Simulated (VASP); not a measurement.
# Dy3Br (Fm-3m) in VASP: a series of runs

The runs below take Dy3Br through single point, relaxation of cell and atoms, with PBE.

Program: VASP 6.6.1. These are calculated values, not measurements. Logs are shortened: lines on timing, memory, paths and dates and some standing lists are left out, and cuts for length are marked.

## 1. The cell of the first run

The structure is cubic, space group Fm-3m (No. 225). Conventional cell: a = 8.020 Å, b = 8.020 Å, c = 8.020 Å, α = 90.00°, β = 90.00°, γ = 90.00°. Within 4.6 Å of Dy (site symmetry -43m) lie 10 Dy at 3.47 to 4.01 Å and 4 Br at 3.47 Å. Dy (site symmetry m-3m) has 8 Dy at 3.47 Å and 6 Br at 4.01 Å within 4.6 Å. Within 4.6 Å of Br (site symmetry m-3m) lie 14 Dy at 3.47 to 4.01 Å.

The cell was generated, and may not be a known phase.

## 2. Single point, PBE

INCAR reads:

```
PREC     = Accurate       # precision mode
ENCUT    = 500            # plane-wave cutoff, eV
EDIFF    = 1E-6           # SCF threshold, eV
ISMEAR   = 0              # smearing method
SIGMA    = 0.1            # smearing width, eV
LREAL    = F              # projectors in reciprocal space
LASPH    = T              # aspherical terms in the spheres
NELM     = 200            # most SCF steps
ALGO     = Normal         # electronic algorithm
ISIF     = 2              # what is computed and relaxed
LWAVE    = F              # write WAVECAR
LCHARG   = F              # write CHGCAR
GGA      = PE             # functional
NBANDS   = 25             # bands
GGA_COMPAT= F            
LMAXMIX  = 6              # l up to which the mixer works
```

KPOINTS reads:

```
Automatic mesh
0
Gamma
  4 4 4
```

POSCAR reads:

```
Dy3Br
1.0
    0.0000000000      4.0099291000      4.0099291000
    4.0099291000      0.0000000000      4.0099291000
    4.0099291000      4.0099291000      0.0000000000
Dy Br
3 1
Direct
    0.7500000000      0.7500000000      0.7500000000
    0.5000000000      0.5000000000      0.5000000000
    0.2500000000      0.2500000000      0.2500000000
    0.0000000000      0.0000000000      0.0000000000
```

Potentials or basis: VASP PAW PBE potentials, release 64 (Dy_3, Br), 4f in core.

Command:

```console
cat potpaw_PBE.64/Dy_3/POTCAR potpaw_PBE.64/Br/POTCAR > POTCAR
mpirun -np 1 vasp_std > vasp.out
```

OUTCAR:

```text
PREC = Accurate
   ENCUT = 500
   EDIFF = 1E-6
   ISMEAR = 0
   LREAL = F
   LASPH = T
   NELM = 200
   ISIF = 2
   GGA = PE

 ion  position               nearest neighbor table
   1  0.750  0.750  0.750-   2 3.47   2 3.47   2 3.47   2 3.47
   2  0.500  0.500  0.500-   3 3.47   3 3.47   3 3.47   1 3.47   1 3.47   1 3.47   3 3.47   1 3.47

   3  0.250  0.250  0.250-   2 3.47   2 3.47   2 3.47   2 3.47
   4  0.000  0.000  0.000-

  LATTYP: Found a face centered cubic cell.
 ALAT       =     8.0198582000

  Lattice vectors:

 A1 = (   0.0000000000,   4.0099291000,   4.0099291000)
 A2 = (   4.0099291000,   0.0000000000,   4.0099291000)
 A3 = (   4.0099291000,   4.0099291000,   0.0000000000)

Analysis of symmetry for initial positions (statically):
=====================================================================
 Subroutine PRICEL returns:
 Original cell was already a primitive cell.

 Routine SETGRP: Setting up the symmetry group for a
 face centered cubic supercell.

 Subroutine GETGRP returns: Found 48 space group operations
 (whereof 48 operations were pure point group operations)
 out of a pool of 48 trial point group operations.

The static configuration has the point symmetry O_h .

Analysis of symmetry for dynamics (positions and initial velocities):
=====================================================================
 Subroutine PRICEL returns:
 Original cell was already a primitive cell.

 Routine SETGRP: Setting up the symmetry group for a
 face centered cubic supercell.

 Subroutine GETGRP returns: Found 48 space group operations
 (whereof 48 operations were pure point group operations)
 out of a pool of 48 trial point group operations.

The dynamic configuration has the point symmetry O_h .

 Subroutine INISYM returns: Found 48 space group operations
 (whereof 48 operations are pure point group operations),
 and found     1 'primitive' translations

----------------------------------------------------------------------------------------

                                     Primitive cell

  volume of cell :     128.9556

  direct lattice vectors                    reciprocal lattice vectors
     0.000000000  4.009929100  4.009929100    -0.124690484  0.124690484  0.124690484
     4.009929100  0.000000000  4.009929100     0.124690484 -0.124690484  0.124690484
     4.009929100  4.009929100  0.000000000     0.124690484  0.124690484 -0.124690484

  length of vectors
     5.670896117  5.670896117  5.670896117     0.215970253  0.215970253  0.215970253

  position of ions in fractional coordinates (direct lattice)
     0.750000000  0.750000000  0.750000000
     0.500000000  0.500000000  0.500000000
     0.250000000  0.250000000  0.250000000
     0.000000000  0.000000000  0.000000000

  ion indices of the primitive-cell ions
   primitive index   ion index
                 1           1
                 2           2
                 3           3
                 4           4

----------------------------------------------------------------------------------------

 KPOINTS: Automatic mesh

Automatic generation of k-mesh.
 Grid dimensions read from file:
 generate k-points for:    4    4    4

 Generating k-lattice:

  Cartesian coordinates                     Fractional coordinates (reciprocal lattice)
    -0.031172621  0.031172621  0.031172621     0.250000000  0.000000000  0.000000000
     0.031172621 -0.031172621  0.031172621     0.000000000  0.250000000  0.000000000
     0.031172621  0.031172621 -0.031172621     0.000000000  0.000000000  0.250000000

  Length of vectors
     0.053992563  0.053992563  0.053992563

  Shift w.r.t. Gamma in fractional coordinates (k-lattice)
     0.000000000  0.000000000  0.000000000

 Subroutine IBZKPT returns following result:
 ===========================================

 Found      8 irreducible k-points:

 Following reciprocal coordinates:
            Coordinates               Weight
  0.000000  0.000000  0.000000      1.000000
  0.250000  0.000000  0.000000      8.000000
  0.500000  0.000000  0.000000      4.000000
  0.250000  0.250000  0.000000      6.000000
  0.500000  0.250000  0.000000     24.000000
 -0.250000  0.250000  0.000000     12.000000
  0.500000  0.500000  0.000000      3.000000
 -0.250000  0.500000  0.250000      6.000000
   k-points           NKPTS =      8   k-points in BZ     NKDIM =      8   number of bands    NBANDS=     25
   number of dos      NEDOS =    301   number of ions     NIONS =      4
   total plane-waves  NPLWV =  74088
   dimension x,y,z NGX =    42 NGY =   42 NGZ =   42
   dimension x,y,z NGXF=    84 NGYF=   84 NGZF=   84
   ions per type =               3   1
   NGX,Y,Z   is equivalent  to a cutoff of  12.31, 12.31, 12.31 a.u.
   NGXF,Y,Z  is equivalent  to a cutoff of  24.63, 24.63, 24.63 a.u.
 SYSTEM =  unknown system
   PREC   = accura    normal or accurate (medium, high low for compatibility)
   ISTART =      0    job   : 0-new  1-cont  2-samecut
   ICHARG =      2    charge: 1-file 2-atom 10-const
   ISPIN  =      1    spin polarized calculation?
   LNONCOLLINEAR =      F non collinear calculations
   LSORBIT =      F    spin-orbit coupling
   LASPH  =      T    aspherical Exc in radial PAW
   ENCUT  =  500.0 eV  36.75 Ry    6.06 a.u.  10.34 10.34 10.34*2*pi/ulx,y,z
   NELM   =    200;   NELMIN=  2; NELMDL= -5     # of ELM steps
   EDIFF  = 0.1E-05   stopping-criterion for ELM
   LREAL  =      F    real-space projection
   EDIFFG = 0.1E-04   stopping-criterion for IOM
   NSW    =      0    number of steps for IOM
   IBRION =     -1    ionic relax: 0-MD 1-quasi-New 2-CG
   NFREE  =      0    steps in history (QN), initial steepest desc. (CG)
   ISIF   =      2    stress and relaxation
   ISYM   =      2    0-nonsym 1-usesym 2-fastsym
   POTIM  = 0.5000    time-step for ionic-motion
   TEBEG  =    0.0;   TEEND  =   0.0 temperature during run
   PSTRESS=    0.0 pullay stress
   NELECT =      34.0000    total number of electrons
   NUPDOWN=      -1.0000    fix difference up-down
   EMIN   =  10.00;   EMAX   =-10.00  energy-range for DOS
   EFERMI =   0.00;   METHOD = LEGACY
   ISMEAR =     0;   SIGMA  =   0.10  broadening in eV -4-tet -1-fermi 0-gaus
   EFERMI_NEDOS =   21; number of points for ismear=-14 and -15
   IALGO  =     38    algorithm
   IMIX   =      4    mixing-type and parameters
     AMIX     =   0.40;   BMIX     =  1.00
     AMIX_MAG =   1.60;   BMIX_MAG =  1.00
  volume/ion in A,a.u.               =      32.24       217.56
  Fermi-wavevector in a.u.,A,eV,Ry     =   1.049755  1.983749 14.993412  1.101985
  Thomas-Fermi vector in A             =   2.184730
   LORBIT       =      0    0 simple, 1 ext, 2 COOP (PROOUT), +10 PAW based schemes
   GGA     = PE    functional components
   LHFCALC =     F    Hartree Fock is set to
   AEXX    =    0.0000 exact exchange contribution
   IVDW    =     0    specifies the selected vdW correction
   LEPSILON=     F    determine dielectric tensor
   LRPA    =     F    only Hartree local field effects (RPA)
 non-spin polarized calculation
 Gauss-broadening in eV      SIGMA  =   0.10
  energy-cutoff  :      500.00
  volume of cell :      128.96
 maximum number of plane-waves:      3299
 NGX is ok and might be reduce to    42
   NGX = 21   NGY = 21   NGZ = 21

 number of electron      33.9999996 magnetization

 Free energy of the ion-electron system (eV)
  ---------------------------------------------------
  ext. energy  EPLUGINS =         0.00000000
  ---------------------------------------------------
  free energy    TOTEN  =       -14.77794725 eV

  energy without entropy =      -14.74626400  energy(sigma->0) =      -14.76210562

 E-fermi :   3.4435     XC(G=0):  -9.4636

 val. band max:        3.3611599864   @ k =   0.5000   0.5000   0.0000
 cond. band min:       3.4564370538   @ k =  -0.2500   0.5000   0.2500
 fundamental gap:      0.0952770674
 Fermi energy:         3.4435113142

 k-point     1 :       0.0000    0.0000    0.0000
  band No.  band energies     occupation
      1     -20.6205      2.00000
      2     -20.6205      2.00000
      3     -20.6205      2.00000
      4     -20.5986      2.00000
      5     -20.5986      2.00000
      6     -20.5986      2.00000
[... 17 lines left out ...]
     24       6.2797      0.00000
     25       6.2797      0.00000

 k-point     2 :       0.2500    0.0000    0.0000
  band No.  band energies     occupation
      1     -20.6543      2.00000
      2     -20.6427      2.00000
      3     -20.6427      2.00000
      4     -20.5854      2.00000
      5     -20.5854      2.00000
      6     -20.5579      2.00000
[... 17 lines left out ...]
     24       5.7644      0.00000
     25       6.4563      0.00000

 k-point     3 :       0.5000    0.0000    0.0000
  band No.  band energies     occupation
      1     -20.6569      2.00000
      2     -20.6569      2.00000
      3     -20.6342      2.00000
      4     -20.5818      2.00000
      5     -20.5800      2.00000
      6     -20.5800      2.00000
[... 17 lines left out ...]
     24       4.8125      0.00000
     25       5.0733      0.00000

 k-point     4 :       0.2500    0.2500    0.0000
  band No.  band energies     occupation
      1     -20.6858      2.00000
      2     -20.6858      2.00000
      3     -20.6213      2.00000
      4     -20.5697      2.00000
      5     -20.5509      2.00000
      6     -20.5509      2.00000
[... 17 lines left out ...]
     24       6.2288      0.00000
     25       6.7322      0.00000

 k-point     5 :       0.5000    0.2500    0.0000
  band No.  band energies     occupation
      1     -20.6969      2.00000
      2     -20.6948      2.00000
      3     -20.6359      2.00000
      4     -20.5721      2.00000
      5     -20.5475      2.00000
      6     -20.5380      2.00000
[... 17 lines left out ...]
     24       5.5442      0.00000
     25       6.0448      0.00000

 k-point     6 :      -0.2500    0.2500    0.0000
  band No.  band energies     occupation
      1     -20.6854      2.00000
      2     -20.6616      2.00000
      3     -20.6401      2.00000
      4     -20.5891      2.00000
      5     -20.5743      2.00000
      6     -20.5343      2.00000
[... 17 lines left out ...]
     24       5.6273      0.00000
     25       6.3616      0.00000

 k-point     7 :       0.5000    0.5000    0.0000
  band No.  band energies     occupation
      1     -20.7240      2.00000
      2     -20.7240      2.00000
      3     -20.6478      2.00000
      4     -20.5278      2.00000
      5     -20.5278      2.00000
      6     -20.5183      2.00000
[... 17 lines left out ...]
     24       6.5715      0.00000
     25       6.7800      0.00000

 k-point     8 :      -0.2500    0.5000    0.2500
  band No.  band energies     occupation
      1     -20.7326      2.00000
      2     -20.6379      2.00000
      3     -20.6372      2.00000
      4     -20.6372      2.00000
      5     -20.5234      2.00000
      6     -20.5226      2.00000
[... 17 lines left out ...]
     24       5.2849      0.00000
     25       5.6282      0.00000

------------------------ aborting loop because EDIFF is reached ----------------------------------------

  FORCE on cell =-STRESS in cart. coord.  units (eV):
  Direction    XX          YY          ZZ          XY          YZ          ZX
  --------------------------------------------------------------------------------------
  -------------------------------------------------------------------------------------
  Total       -1.7980237     -1.7980237     -1.7980237      0.0000000     -0.0000000      0.0000000
  in kB      -22.3391126    -22.3391126    -22.3391126      0.0000000     -0.0000000      0.0000000
  external PRESSURE =     -22.3391126 kB  Pullay stress =       0.0000000 kB

 VOLUME and BASIS-vectors are now :
 -----------------------------------------------------------------------------
  energy-cutoff  :      500.00
  volume of cell :      128.96
      direct lattice vectors                 reciprocal lattice vectors
     0.000000000  4.009929100  4.009929100    -0.124690484  0.124690484  0.124690484
     4.009929100  0.000000000  4.009929100     0.124690484 -0.124690484  0.124690484
     4.009929100  4.009929100  0.000000000     0.124690484  0.124690484 -0.124690484

 POSITION                                       TOTAL-FORCE (eV/Angst)
 -----------------------------------------------------------------------------------
      6.01489      6.01489      6.01489         0.000000     -0.000000      0.000000
      4.00993      4.00993      4.00993        -0.000000     -0.000000     -0.000000
      2.00496      2.00496      2.00496        -0.000000      0.000000     -0.000000
      0.00000      0.00000      0.00000        -0.000000     -0.000000     -0.000000
 -----------------------------------------------------------------------------------
    total drift:                               -0.000000     -0.000000      0.000000

  FREE ENERGIE OF THE ION-ELECTRON SYSTEM (eV)
  ---------------------------------------------------
  free  energy   TOTEN  =       -14.7779472487 eV

  energy  without entropy=      -14.7462639984  energy(sigma->0) =      -14.76210562
```

It took 20 s on 1 thread of Intel Xeon 6975P-C (Granite Rapids), shared host; peak memory 0.25 GiB.

What came out:

- Free energy: -14.7779 eV
- Pressure: -2.2 GPa
- Band gap on the k mesh: zero (bands 17 and 18 overlap by 0.36 eV)

Levels at points of the mesh, in eV from the Fermi level:
| k point | band 13 | band 14 | band 15 | band 16 | band 17 | band 18 | band 19 | band 20 | band 21 | band 22 |
| --- | --- | --- | --- | --- | --- | --- | --- | --- | --- | --- |
| (0.00, 0.00, 0.00) | -4.87 | -3.98 | -1.21 | -1.21 | 0.25 | 0.25 | 0.25 | 1.26 | 1.26 | 1.26 |
| (0.50, 0.00, 0.00) | -4.89 | -1.27 | -1.18 | -0.11 | -0.11 | -0.11 | 0.19 | 0.19 | 1.22 | 1.22 |
| (0.50, 0.50, 0.00) | -4.77 | -2.03 | -1.90 | -0.08 | 0.04 | 0.13 | 0.24 | 0.24 | 1.37 | 1.43 |

Caveat: spin-orbit coupling is left out, which moves the levels of the heavy elements; the 4f electrons are frozen in the core, so they carry no moment and show no levels; the run has no spin polarisation. Spin polarisation is off, so any magnetic state and its effect on volume and gap are missing.

## 3. Single point, PBE

This run uses another cell than the first one, of 29.86 Å³/atom.

INCAR reads:

```
PREC     = Accurate       # precision mode
ENCUT    = 500            # plane-wave cutoff, eV
EDIFF    = 1E-6           # SCF threshold, eV
ISMEAR   = 0              # smearing method
SIGMA    = 0.1            # smearing width, eV
LREAL    = False          # projectors in reciprocal space
LASPH    = True           # aspherical terms in the spheres
NELM     = 200            # most SCF steps
ALGO     = Normal         # electronic algorithm
ISIF     = 2              # what is computed and relaxed
LWAVE    = False          # write WAVECAR
LCHARG   = False          # write CHGCAR
GGA      = PE             # functional
NBANDS   = 25             # bands
GGA_COMPAT= False        
LMAXMIX  = 6              # l up to which the mixer works
```

KPOINTS reads:

```
Automatic mesh
0
Gamma
  10 10 10
```

POSCAR reads:

```
Dy3Br
1.0
    0.0000000000      3.9088694112      3.9088694112
    3.9088694112      0.0000000000      3.9088694112
    3.9088694112      3.9088694112      0.0000000000
Dy Br
3 1
Direct
    0.7500000000      0.7500000000      0.7500000000
    0.5000000000      0.5000000000      0.5000000000
    0.2500000000      0.2500000000      0.2500000000
    0.0000000000      0.0000000000      0.0000000000
```

Potentials or basis: VASP PAW PBE potentials, release 64 (Dy_3, Br), 4f in core.

Command:

```console
cat potpaw_PBE.64/Dy_3/POTCAR potpaw_PBE.64/Br/POTCAR > POTCAR
mpirun -np 1 vasp_std > vasp.out
```

OUTCAR:

```text
PREC = Accurate
   ENCUT = 500
   EDIFF = 1E-6
   ISMEAR = 0
   LREAL = False
   LASPH = True
   NELM = 200
   ISIF = 2
   GGA = PE

 ion  position               nearest neighbor table
   1  0.750  0.750  0.750-   2 3.39   2 3.39   2 3.39   2 3.39
   2  0.500  0.500  0.500-   1 3.39   3 3.39   3 3.39   3 3.39   3 3.39   1 3.39   1 3.39   1 3.39

   3  0.250  0.250  0.250-   2 3.39   2 3.39   2 3.39   2 3.39
   4  0.000  0.000  0.000-

  LATTYP: Found a face centered cubic cell.
[... 869 lines left out ...]
  FORCE on cell =-STRESS in cart. coord.  units (eV):
  Direction    XX          YY          ZZ          XY          YZ          ZX
  --------------------------------------------------------------------------------------
  -------------------------------------------------------------------------------------
  Total        0.1243103      0.1243103      0.1243103      0.0000000      0.0000000     -0.0000000
  in kB        1.6673781      1.6673781      1.6673781      0.0000000      0.0000000     -0.0000000
  external PRESSURE =       1.6673781 kB  Pullay stress =       0.0000000 kB

 VOLUME and BASIS-vectors are now :
 -----------------------------------------------------------------------------
  energy-cutoff  :      500.00
  volume of cell :      119.45
      direct lattice vectors                 reciprocal lattice vectors
     0.000000000  3.908869411  3.908869411    -0.127914225  0.127914225  0.127914225
     3.908869411  0.000000000  3.908869411     0.127914225 -0.127914225  0.127914225
     3.908869411  3.908869411  0.000000000     0.127914225  0.127914225 -0.127914225

 POSITION                                       TOTAL-FORCE (eV/Angst)
 -----------------------------------------------------------------------------------
      5.86330      5.86330      5.86330         0.000000     -0.000000     -0.000000
      3.90887      3.90887      3.90887        -0.000000     -0.000000     -0.000000
      1.95443      1.95443      1.95443         0.000000      0.000000      0.000000
      0.00000      0.00000      0.00000        -0.000000     -0.000000     -0.000000
 -----------------------------------------------------------------------------------
    total drift:                               -0.000000      0.000000      0.000000

  FREE ENERGIE OF THE ION-ELECTRON SYSTEM (eV)
  ---------------------------------------------------
  free  energy   TOTEN  =       -14.8209550401 eV

  energy  without entropy=      -14.7864013224  energy(sigma->0) =      -14.80367818
```

stdout:

```text
POSCAR found type information on POSCAR DyBr
 POSCAR found :  2 types and       4 ions
 scaLAPACK will be used
 LDA part: xc-table for (Slater+PW92), standard interpolation
 POSCAR, INCAR and KPOINTS ok, starting setup
 FFT: planning ... GRIDC
 FFT: planning ... GRID_SOFT
 FFT: planning ... GRID
 WAVECAR not read
 entering main loop
```

Wall time 72 s (1 thread of Intel Xeon 6975P-C (Granite Rapids), shared host); peak memory 0.3 GiB.

What came out:

```
Free energy            : -14.8210 eV
Pressure               : 0.2 GPa
Band gap on the k mesh : zero (bands 17 and 18 overlap by 0.57 eV)
```

Levels at points of the mesh, in eV from the Fermi level:
```
           k point  band 15  band 16  band 17  band 18  band 19  band 20
(0.00, 0.00, 0.00)    -1.39    -1.39     0.30     0.30     0.30     1.48
(0.50, 0.00, 0.00)    -1.05    -0.13    -0.13    -0.07     0.24     0.24
(0.50, 0.50, 0.00)    -2.00    -0.03     0.09     0.21     0.21     0.29
```

Caveat: spin-orbit coupling is left out, which moves the levels of the heavy elements; the 4f electrons are frozen in the core, so they carry no moment and show no levels; the run has no spin polarisation. Spin polarisation is off, so any magnetic state and its effect on volume and gap are missing.

[end of part 1 of 2]

The gap in the log of VASP goes by the Fermi energy; the results here count the filled bands.